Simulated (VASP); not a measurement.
Here is a VASP 6.6.1 calculation.

The input INCAR:

```
SYSTEM = CdGa
PREC = Accurate ; ENCUT = 400
EDIFF = 1E-6 ; ISMEAR = 0
SIGMA = 0.1 ; LREAL = .False.
LASPH = .True. ; NELM = 120
ALGO = Normal ; ISIF = 2
LWAVE = .False. ; LCHARG = .True.
LDIPOL = .True. ; IDIPOL = 3
DIPOL = 0.5 0.5 0.294 ; GGA = PE
LELF = .True. ; LVHAR = .True.
LVACPOTAV = .True. ; NBANDS = 20
GGA_COMPAT = .False. ; NELMDL = -8
```

Contents of KPOINTS:

```
regular mesh
0
Gamma
  4 4 1
  0 0 0
```

File POSCAR:

```
CdGa
1.0
    3.9704042997      0.0000000000      0.0000000000
    0.0000000000      3.9704042997      0.0000000000
    0.0000000000      0.0000000000     23.8000000000
Cd Ga
1 1
Direct
    0.0000000000      0.0000000000      0.2941176471
    0.5000000000      0.5000000000      0.2941176471
```

Potentials or basis: VASP PAW PBE potentials, release 64 (Cd, Ga_d).

Command:

```console
$ cat potpaw_PBE.64/Cd/POTCAR potpaw_PBE.64/Ga_d/POTCAR > POTCAR
$ mpirun -np 1 vasp_std > vasp.out
```

Question: What does it give for the band gap on the k mesh?

Answer: Zero (an odd number of electrons rules out a gap without spin polarisation).

Run time: the PBE single point behind this (2 atoms in its input) took 69 s on one MPI rank of Intel Xeon (Emerald Rapids). The host was shared, so the time is rough.
